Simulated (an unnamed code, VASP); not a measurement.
# Two plane-wave programs on Te

```xyz
1
Lattice="-1.8824 1.8824 1.8824 1.8824 -1.8824 1.8824 1.8824 1.8824 -1.8824" Properties=species:S:1:pos:R:3 pbc="T T T"
Te    0.0000    0.0000    0.0000
```

Change from the starting cell: volume scaled by 1, PAW files.

Alike in both runs: task single point; functional LDA; k mesh 15 × 15 × 15; occupations fermi-dirac, width 0.1 eV; no spin polarisation.

|  | VASP | unnamed code |
| --- | --- | --- |
| version | VASP 6.6.1 | unnamed code |
| potentials or method | VASP PAW LDA potentials, release 64 (Te) | PAW with the unnamed code's default frozen-core files, scalar-relativistic |
| plane-wave cutoff (eV) | 520 | 420 |
| valence electrons in the cell | 6 | 16 |

```tsv
	VASP	unnamed code	unnamed code less VASP
pressure (GPa)	0.0	0.0	-0.04
```

LDA's correlation is that of Perdew and Zunger in VASP and of Perdew and Wang (1992) in the unnamed code. VASP's potentials hold 6 valence electrons a cell and the unnamed code's 16, so a difference there can come from the potentials and not from the codes.

Spin-orbit coupling is off throughout.

Run times:

- unnamed code: 3.7 s of wall time on 1 thread of an Arm Neoverse V1, started by `dft run input.yaml --threads 1 --pin off --max-ram 2048MiB --backend cpu --events-out ev --progress --plain --runs-dir out`.

Each time is that of a single run on a shared host, so it is rough. A run may also have computed things that aren't shown. The unnamed code was a development build.
